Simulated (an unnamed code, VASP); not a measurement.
## Two plane-wave programs on Ge

```xyz
10
Lattice="2.0557 -4.8071 0.0000 2.0557 4.8071 0.0000 0.0000 0.0000 12.3788" Properties=species:S:1:pos:R:3 pbc="T T T"
Ge    2.0557   -2.4036    0.6801
Ge    2.0557    2.4036   11.6987
Ge    2.0557    4.1065    9.8558
Ge    2.0557   -4.1065    2.5230
Ge    2.0557    0.7006    9.8558
Ge    2.0557   -0.7006    2.5230
Ge    2.0557   -0.9767    5.1490
Ge    2.0557    0.9767    7.2298
Ge    2.0557   -3.8305    5.1490
Ge    2.0557    3.8305    7.2298
```

Alike in both runs: functional PBE; k mesh 4 × 4 × 2; occupations gaussian, width 0.1 eV; no spin polarisation.

The unnamed code relaxed the structure, and its values are those at the end. VASP's run is a single point on that final structure, the one shown.

```csv
,VASP,unnamed code
version,VASP 6.6.1,unnamed code
potentials or method,"VASP PAW PBE potentials, release 64 (Ge_d)","scalar-relativistic, plane waves, PAW"
plane-wave cutoff (eV),520,420
valence electrons in the cell,140,140
```

The unnamed code gave:

```
gap on the k mesh at the Fermi level (eV) : none
pressure (GPa)                            : 0.0
rms of the force components (eV/Å)        : 0.011
```

Q: What did VASP give for the same quantities?

A: gap on the k mesh at the Fermi level (eV): none; pressure (GPa): 0.0; rms of the force components (eV/Å): 0.010.

A gap of «none» marks a metal or a gap that the smearing closes. With one functional, cell and mesh, what is left measures potentials, basis and numerics.

The k mesh is coarse, so the values compare programs but aren't converged.

How long it took:

|  | unnamed code | VASP |
| --- | --- | --- |
| wall time | 261 s | not given |
| run on | 1 thread | 1 core |
| processor | Arm Neoverse V1 | Intel Xeon Platinum 8259CL (Skylake/Cascade Lake) |
| launch command | `dft run input.yaml --threads 1 --pin off --max-ram 2560MiB --backend cpu --events-out ev --progress --plain --runs-dir out` | `mpirun -np 1 vasp_std > vasp.out` |

Each time is that of a single run on a host shared with other jobs, which can slow it. The unnamed code's time covers its whole relaxation, of 14 steps. The unnamed code was a development build. These times show the scale of the cost.
